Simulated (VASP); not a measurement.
Set up this calculation in VASP 6.6.1, as the native input.

```yaml
Task: single point
Functional: PBE
Potentials_or_basis: VASP PAW PBE potentials, release 64 (Ti_sv, Ge_d)
Cutoff: 520 eV
k_mesh: 6 × 6 × 4
Occupations: gaussian, width 0.1 eV
Spin: no spin polarisation
Dipole_correction: no
Further_INCAR_settings: ALGO = Normal; EDIFF = 1e-06; NBANDS = 26
```

The structure of Ti2Ge lies in POSCAR:

```
Ti2Ge
1.0
    4.4723659688      0.0000000000      0.0000000000
   -2.2361829844      3.8731825440      0.0000000000
    0.0000000000      0.0000000000      2.7352975260
Ti Ge
2 1
Direct
    0.3333333333      0.6666666667      0.5000000000
    0.6666666667      0.3333333333      0.5000000000
    0.0000000000      0.0000000000      0.0000000000
```

These files were run (other wordings do the same):

INCAR

```
PREC = Accurate
ENCUT = 520
EDIFF = 1E-6
ISMEAR = 0
SIGMA = 0.1
LREAL = F
LASPH = T
NELM = 80
ALGO = Normal
ISIF = 2
LWAVE = F
LCHARG = T
GGA = PE
LELF = T
LVHAR = T
NBANDS = 26
```

KPOINTS

```
Automatic mesh
0
Gamma
  6 6 4
```

Potentials or basis: VASP PAW PBE potentials, release 64 (Ti_sv, Ge_d).

Command:

```sh
$ cat potpaw_PBE.64/Ti_sv/POTCAR potpaw_PBE.64/Ge_d/POTCAR > POTCAR
$ mpirun -np 1 vasp_std > vasp.out
```

Results of the run:

```
Pressure               : -0.2 GPa
Band gap on the k mesh : zero (bands 19 and 20 overlap by 0.56 eV)
```

Caveat: the k points lie up to 0.57 Å⁻¹ apart, too coarse for converged energies and pressures of a metal.

It took 15 s on 1 thread of AMD EPYC 9R45 96-Core Processor (Zen 5), with other jobs on the host, peak memory 0.14 GiB.
